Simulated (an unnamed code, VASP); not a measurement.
**TePd in VASP and in the unnamed code**

File INCAR:

```
ALGO     = Normal         # electronic algorithm
EDIFF    = 1E-6           # SCF threshold, eV
ENCUT    = 500            # plane-wave cutoff, eV
GGA_COMPAT= False        
ISIF     = 2              # what is computed and relaxed
ISMEAR   = -1             # smearing method
LASPH    = True           # aspherical terms in the spheres
LCHARG   = True           # write CHGCAR
LELF     = True           # ELF
LREAL    = False          # projectors in reciprocal space
LVHAR    = True         
LWAVE    = False          # write WAVECAR
NBANDS   = 24             # bands
NELM     = 120            # most SCF steps
PREC     = Accurate       # precision mode
SIGMA    = 0.1            # smearing width, eV
```

KPOINTS

```
k-points
0
Gamma
  7 7 5
```

POSCAR

```
TePd
1.0
    4.1521000000      0.0000000000      0.0000000000
   -2.0760500000      3.5958240791      0.0000000000
    0.0000000000      0.0000000000      5.6719000000
Te Pd
2 2
Direct
    0.6666666667      0.3333333333      0.7500000000
    0.3333333333      0.6666666667      0.2500000000
    0.0000000000      0.0000000000      0.4982369224
    0.0000000000      0.0000000000      0.0000000000
```

Input for the unnamed code:

```yaml
crystal:
  lattice:
    - [4.1521, 0.0, 0.0]
    - [-2.07605, 3.5958240791, 0.0]
    - [0.0, 0.0, 5.6719]
  atoms:
    - { symbol: Te, position: [0.6666666667, 0.3333333333, 0.75] }
    - { symbol: Te, position: [0.3333333333, 0.6666666667, 0.25] }
    - { symbol: Pd, position: [0.0, 0.0, 0.4982369224] }
    - { symbol: Pd, position: [0.0, 0.0, 0.0] }
hamiltonian:
  xc: lda
  pseudopotentials: { kind: paw }
kpoints:
  mp_grid: { grid: [7, 7, 5] }
scf:
  occupations: { method: fermi_dirac, width: 0.1 }
  convergence: { dr2_threshold: 1.0e-11 }
basis:
  ecutwfc: 600
output:
  forces: true
```

Alike in both runs: task single point; functional LDA; k mesh 7 × 7 × 5; occupations fermi-dirac, width 0.1 eV; no spin polarisation.

```csv
,VASP,unnamed code
version,VASP 6.6.1,unnamed code
potentials or method,"VASP PAW LDA potentials, release 64 (Te, Pd), cutoff 500 eV","scalar-relativistic, plane waves, PAW"
valence electrons in the cell,32,68
```

|  | VASP | unnamed code | unnamed code less VASP |
| --- | --- | --- | --- |
| rms of the force components (eV/Å) | 0.024 | 0.024 | -0.0002 |

LDA's correlation is that of Perdew and Zunger in VASP and of Perdew and Wang (1992) in the unnamed code. Atom by atom the forces differ by 0.000 eV/Å (rms over components). VASP's potentials hold 32 valence electrons a cell and the unnamed code's 68, so a difference there can come from the potentials and not from the codes.

Spin-orbit coupling is off throughout.

Run times:

- unnamed code: 17 s of wall time on 2 threads of an Arm Neoverse N1, started by `dft run input.yaml --threads 2 --pin off --max-ram 6144MiB --backend cpu --events-out ev --progress --plain --runs-dir out`.

Each run was timed once on a shared host, so it is rough. A time includes anything else that the run computed. The unnamed code was a development build.
